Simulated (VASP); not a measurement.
Wanted: the native input for a VASP 6.6.1 run.

```yaml
Task: single point
Functional: PBE
Potentials_or_basis: VASP PAW PBE potentials, release 64 (V_sv)
Cutoff: 500 eV
k_mesh: 11 × 11 × 11
Occupations: tetrahedron
Spin: collinear spin, ferromagnetic start
Starting_moments: "[2.0] μB"
Dipole_correction: no
Further_INCAR_settings: ALGO = Normal; EDIFF = 1e-06; NBANDS = 16
```

The structure of V lies in POSCAR:

```
V
1.0
   -1.5160500000      1.5160500000      1.5160500000
    1.5160500000     -1.5160500000      1.5160500000
    1.5160500000      1.5160500000     -1.5160500000
V
1
Direct
    0.0000000000      0.0000000000      0.0000000000
```

One way to write it, as run:

INCAR

```
PREC = Accurate ; ENCUT = 500
EDIFF = 1E-6 ; ISMEAR = -5
SIGMA = 0.1 ; LREAL = False
LASPH = True ; NELM = 200
ALGO = Normal ; ISIF = 2
LWAVE = False ; LCHARG = False
ISPIN = 2 ; MAGMOM = 2
LORBIT = 11 ; LMAXMIX = 4
GGA = PE ; NBANDS = 16
GGA_COMPAT = False
```

KPOINTS

```
Automatic mesh
0
Gamma
  11 11 11
```

Potentials or basis: VASP PAW PBE potentials, release 64 (V_sv).

Command:

```bash
$ cat potpaw_PBE.64/V_sv/POTCAR > POTCAR
$ mpirun -np 1 vasp_std > vasp.out
```

It gave:

The pressure is -6.0 GPa. The net moment is 0.00 μB per cell and the valence electrons inside the program's atomic spheres are V 11.59.

Caveat: the cell stands under tension; the moments typed at the start vanished in this run; tetrahedron occupations give inexact forces and stress in metals.

It took 32 s on 1 thread of Intel Xeon 8481C, on a shared host, peak memory 0.15 GiB.
